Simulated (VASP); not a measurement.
# AlAs (F-43m) in VASP: a series of runs, part 2 of 2

VASP 6.6.1.

## Step 4: Single point, PBE

Input file INCAR:

```
SYSTEM = AlAs
PREC = Accurate
ENCUT = 500
EDIFF = 1E-6
ISMEAR = 0
SIGMA = 0.025
LREAL = .FALSE.
LASPH = .TRUE.
NELM = 120
ALGO = Normal
ISIF = 2
LWAVE = .FALSE.
LCHARG = .FALSE.
GGA = PE
NBANDS = 11
GGA_COMPAT = .FALSE.
```

Input file KPOINTS:

```
regular mesh
0
G
  8 8 8
  0 0 0
```

Input file POSCAR:

```
AlAs
1.0
    0.0000000000      2.8304000000      2.8304000000
    2.8304000000      0.0000000000      2.8304000000
    2.8304000000      2.8304000000      0.0000000000
As Al
1 1
Direct
    0.7500000000      0.7500000000      0.7500000000
    0.0000000000      0.0000000000      0.0000000000
```

Potentials or basis: VASP PAW PBE potentials, release 64 (As, Al).

On the command line:

```bash
> cat potpaw_PBE.64/As/POTCAR potpaw_PBE.64/Al/POTCAR > POTCAR
> mpirun -np 1 vasp_std > vasp.out
```

OUTCAR:

```text
SYSTEM = AlAs
   PREC = Accurate
   ENCUT = 500
   EDIFF = 1E-6
   ISMEAR = 0
   LREAL = .FALSE.
   LASPH = .TRUE.
   NELM = 120
   ISIF = 2
   GGA = PE

 ion  position               nearest neighbor table
   1  0.750  0.750  0.750-   2 2.45   2 2.45   2 2.45   2 2.45
   2  0.000  0.000  0.000-   1 2.45   1 2.45   1 2.45   1 2.45

  LATTYP: Found a face centered cubic cell.
 ALAT       =     5.6608000000

  Lattice vectors:

 A1 = (   0.0000000000,   2.8304000000,   2.8304000000)
 A2 = (   2.8304000000,   0.0000000000,   2.8304000000)
 A3 = (   2.8304000000,   2.8304000000,   0.0000000000)

Analysis of symmetry for initial positions (statically):
=====================================================================
 Subroutine PRICEL returns:
 Original cell was already a primitive cell.

 Routine SETGRP: Setting up the symmetry group for a
 face centered cubic supercell.

 Subroutine GETGRP returns: Found 24 space group operations
 (whereof 24 operations were pure point group operations)
 out of a pool of 48 trial point group operations.

The static configuration has the point symmetry T_d .

Analysis of symmetry for dynamics (positions and initial velocities):
[... 172 lines left out ...]
      4       3.8894      2.00000
      5       5.9506      0.00000
      6       8.1766      0.00000
      7       8.1766      0.00000
      8       8.1766      0.00000
      9      12.7603      0.00000
     10      12.9008      0.00000
     11      12.9008      0.00000
[... 309 lines left out ...]
 k-point    24 :      -0.3750    0.2500    0.1250
  band No.  band energies     occupation
      1      -6.2915      2.00000
      2      -1.3725      2.00000
      3       1.1989      2.00000
      4       2.3470      2.00000
      5       7.5594      0.00000
      6       8.1347      0.00000
      7      10.5704      0.00000
      8      11.5338      0.00000
      9      12.2501      0.00000
     10      14.9028      0.00000
     11      16.1901      0.00000

 [... further k-points ...]

------------------------ aborting loop because EDIFF is reached ----------------------------------------

  FORCE on cell =-STRESS in cart. coord.  units (eV):
  Direction    XX          YY          ZZ          XY          YZ          ZX
  --------------------------------------------------------------------------------------
  -------------------------------------------------------------------------------------
  Total        0.7846644      0.7846644      0.7846644      0.0000000      0.0000000     -0.0000000
  in kB       27.7217778     27.7217778     27.7217778      0.0000000      0.0000000     -0.0000000
  external PRESSURE =      27.7217778 kB  Pullay stress =       0.0000000 kB

 VOLUME and BASIS-vectors are now :
 -----------------------------------------------------------------------------
  energy-cutoff  :      500.00
  volume of cell :       45.35
      direct lattice vectors                 reciprocal lattice vectors
     0.000000000  2.830400000  2.830400000    -0.176653477  0.176653477  0.176653477
     2.830400000  0.000000000  2.830400000     0.176653477 -0.176653477  0.176653477
     2.830400000  2.830400000  0.000000000     0.176653477  0.176653477 -0.176653477

 POSITION                                       TOTAL-FORCE (eV/Angst)
 -----------------------------------------------------------------------------------
      4.24560      4.24560      4.24560         0.000000      0.000000      0.000000
      0.00000      0.00000      0.00000        -0.000000     -0.000000     -0.000000
 -----------------------------------------------------------------------------------
    total drift:                                0.000000      0.000000      0.000000

  FREE ENERGIE OF THE ION-ELECTRON SYSTEM (eV)
  ---------------------------------------------------
  free  energy   TOTEN  =        -9.3733749064 eV

  energy  without entropy=       -9.3733749064  energy(sigma->0) =       -9.37337491
```

It took 10 s on 1 thread of Intel Xeon Platinum 8488C (Sapphire Rapids), shared host; peak memory 0.17 GiB.

What came out:

```
Free energy            : -9.3734 eV
Pressure               : 2.8 GPa
Band gap on the k mesh : 1.43 eV (least direct gap 2.06 eV)
```

Levels at points of the mesh, in eV from the valence-band top:
```csv
k point,band 2,band 3,band 4,band 5,band 6,band 7
"(0.00, 0.00, 0.00)",0.00,0.00,0.00,2.06,4.29,4.29
"(0.50, 0.00, 0.00)",-5.57,-0.83,-0.83,2.14,4.68,4.68
"(0.50, 0.50, 0.00)",-5.43,-2.17,-2.17,1.43,2.29,10.34
```

## Step 5: Single point, PBE

Input file INCAR:

```
ALGO = Normal ; EDIFF = 1E-6
ENCUT = 500 ; GGA = PE
GGA_COMPAT = False ; ISIF = 2
ISMEAR = 0 ; LASPH = True
LCHARG = False ; LREAL = False
LWAVE = False ; NBANDS = 11
NELM = 120 ; PREC = Accurate
SIGMA = 0.02
```

Input file KPOINTS:

```
k-points
0
Gamma
  8 8 8
```

POSCAR is that of step 4.

On the command line:

```bash
> cat potpaw_PBE.64/As/POTCAR potpaw_PBE.64/Al/POTCAR > POTCAR
> mpirun -np 1 vasp_std > vasp.out
```

Wall time 10 s (1 thread of Intel Xeon Platinum 8488C (Sapphire Rapids), shared host); peak memory 0.16 GiB.

The run converged. Its results:

```yaml
Free_energy: -9.3734 eV
Pressure: 2.8 GPa
Band_gap_on_the_k_mesh: 1.43 eV (least direct gap 2.06 eV)
```

Levels at points of the mesh, in eV from the valence-band top:
```tsv
k point	band 1	band 2	band 3	band 4	band 5	band 6	band 7	band 8
(0.00, 0.00, 0.00)	-11.86	0.00	0.00	0.00	2.06	4.29	4.29	4.29
(0.50, 0.00, 0.00)	-10.44	-5.57	-0.83	-0.83	2.14	4.68	4.68	7.75
(0.50, 0.50, 0.00)	-9.89	-5.43	-2.17	-2.17	1.43	2.29	10.34	10.34
```

## Step 6: Overview

| k mesh | smearing | gap on the mesh (eV) | pressure (GPa) |
| --- | --- | --- | --- |
| 5 × 5 × 5 | fermi-dirac 0.04 eV | 1.64 | 2.8 |
| 8 × 8 × 8 | gaussian 0.014 eV | 1.43 | 2.8 |
| 8 × 8 × 8 | gaussian 0.025 eV | 1.43 | 2.8 |
| 8 × 8 × 8 | gaussian 0.02 eV | 1.43 | 2.8 |

Alike in all rows: task single point; level PBE; potentials or basis VASP PAW PBE potentials, release 64 (As, Al); no spin polarisation; cell as given; cutoff (eV) 500.

Caveats: an odd mesh through Γ misses points on the zone boundary, where band edges can lie (at least some runs).

Absolute energies hang on the potentials; compare differences alone.
